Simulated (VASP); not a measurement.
Here is a VASP 6.6.1 calculation.

INCAR

```
SYSTEM = Hf6MgO16
ALGO     = Normal         ! electronic algorithm
EDIFF    = 1E-6           ! SCF threshold, eV
ENCUT    = 520            ! plane-wave cutoff, eV
GGA      = PE             ! functional
GGA_COMPAT= .False.      
ISIF     = 2              ! what is computed and relaxed
ISMEAR   = -1             ! smearing method
LASPH    = .True.         ! aspherical terms in the spheres
LCHARG   = .False.        ! write CHGCAR
LREAL    = .False.        ! projectors in reciprocal space
LWAVE    = .False.        ! write WAVECAR
NBANDS   = 96             ! bands
NELECT   = 164.0        
NELM     = 120            ! most SCF steps
PREC     = Accurate       ! precision mode
SIGMA    = 0.01           ! smearing width, eV
```

File KPOINTS:

```
k-points
0
Gamma
  1 1 1
  0 0 0
```

The input POSCAR:

```
Hf6MgO16
1.0
    0.0000000000      5.0690718900      5.1011025500
    5.2936327600      0.0000000000      5.1011025500
    5.2936327600      5.0690718900      0.0000000000
Hf Mg O
6 1 16
Direct
    0.2419229150      0.0225624559      0.0108357808
    0.7844775078      0.9949658402      0.4690225684
    0.2288726109      0.0327235807      0.4907849673
    0.7133643073      0.5369177518      0.0038900696
    0.2346351123      0.4959516508      0.4829084695
    0.7763807823      0.9901724112      0.9533356609
    0.2992262970      0.4596745411      0.9894573402
   -0.0201581839      0.2780412567      0.1108670967
    0.5311509784      0.8945823663      0.5120926597
    0.3374453544      0.4093651562      0.7305767841
    0.9206531648      0.9314950537      0.1738742202
    0.1640320997      0.3742864252      0.3281587894
    0.5891929828      0.9244758612      0.8210730688
    0.3625885647      0.6706580616      0.1171353478
    0.8630167805      0.1298601417      0.6058321846
    0.1490526790      0.8493105082      0.4026116218
    0.6446244230      0.3266640292      0.9483715288
    0.4016386164      0.0815396721      0.1355620899
    0.8967903487      0.6150010581      0.6704997140
    0.1661421867      0.1716132266      0.7226205094
    0.7323942944      0.6830334351      0.1601310235
    0.1167899541      0.7902955151      0.8330634124
    0.5658150576      0.2994353381      0.3661078077
```

Potentials or basis: VASP PAW PBE potentials, release 64 (Hf_pv, Mg, O).

Launch:

```sh
$ cat potpaw_PBE.64/Hf_pv/POTCAR potpaw_PBE.64/Mg/POTCAR potpaw_PBE.64/O/POTCAR > POTCAR
$ mpirun -np 1 vasp_gam > vasp.out
```

What does it give for the largest force?

0.147 eV/Å.

Forces in eV/Å, atoms in the order of the input:
```
Hf   0.033  0.025  0.004
Hf  -0.001  0.001 -0.019
Hf   0.046 -0.009 -0.007
Hf   0.024  0.007 -0.043
Hf  -0.044  0.028 -0.043
Hf  -0.037  0.010 -0.029
Mg  -0.001  0.012 -0.008
O   -0.074 -0.049 -0.032
O    0.067 -0.075  0.036
O   -0.044 -0.123 -0.019
O    0.055 -0.026  0.023
O    0.018  0.120 -0.003
O    0.002  0.016  0.007
O    0.046  0.062  0.062
O   -0.091  0.083 -0.063
O    0.033 -0.028 -0.013
O    0.003  0.066  0.034
O   -0.035 -0.008 -0.053
O    0.028  0.035  0.050
O   -0.028  0.050  0.031
O   -0.070 -0.116  0.057
O    0.066 -0.097  0.041
O    0.004  0.017 -0.011
```

Caveat: the k points lie up to 1.06 Å⁻¹ apart, too coarse for converged energies, forces and pressures; the cell carries a net charge on a neutralising background, which shifts energy and pressure.

Time and hardware: the PBE single point behind this (23 atoms in its input) took 75 s of wall time on one MPI rank of Intel Xeon Platinum 8259CL (Skylake/Cascade Lake). The host was shared, so the time is rough.
